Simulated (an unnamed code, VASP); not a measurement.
# ZnSe: VASP beside the unnamed code

```
CELL_PARAMETERS angstrom
4.06540 0.00000 0.00000
-2.03270 3.52074 0.00000
0.00000 0.00000 18.01250
ATOMIC_POSITIONS crystal
Zn 0.33333 0.66667 0.26405
Zn 0.66667 0.33333 0.53088
Se 0.66667 0.33333 0.24983
Se 0.33333 0.66667 0.51666
```

Alike in both runs: task single point; functional PBE; dispersion D3(BJ); k mesh 9 × 9 × 1; occupations gaussian, width 0.05 eV; no spin polarisation.

|  | VASP | unnamed code |
| --- | --- | --- |
| version | VASP 6.6.1 | unnamed code |
| potentials or method | VASP PAW PBE potentials, release 64 (Zn, Se), cutoff 400 eV | scalar-relativistic, plane waves, PAW |
| valence electrons in the cell | 36 | 56 |

The unnamed code gave:

- gap on the k mesh at the Fermi level (eV): 1.30
- least direct gap on the mesh (eV): 1.30
- rms of the force components (eV/Å): 0.032

Which values does VASP return?

gap on the k mesh at the Fermi level (eV): 1.30; least direct gap on the mesh (eV): 1.30; rms of the force components (eV/Å): 0.033.

VASP's potentials hold 36 valence electrons a cell and the unnamed code's 56, so a difference there can come from the potentials and not from the codes.

Run times:

|  | VASP | unnamed code |
| --- | --- | --- |
| wall time | not given | 12 s |
| run on | 1 core | 1 thread |
| processor | Intel Xeon Platinum 8559C (Emerald Rapids) | Arm Neoverse V2 |
| launch command | `mpirun -np 1 vasp_std > vasp.out` | `dft run input.yaml --threads 1 --pin off --max-ram 3072MiB --backend cpu --events-out ev --progress --plain --runs-dir out` |

Each run was timed once on a host shared with other jobs, which can slow it. A run may also have computed things that aren't shown. The unnamed code was a development build. These times show the scale of the cost.
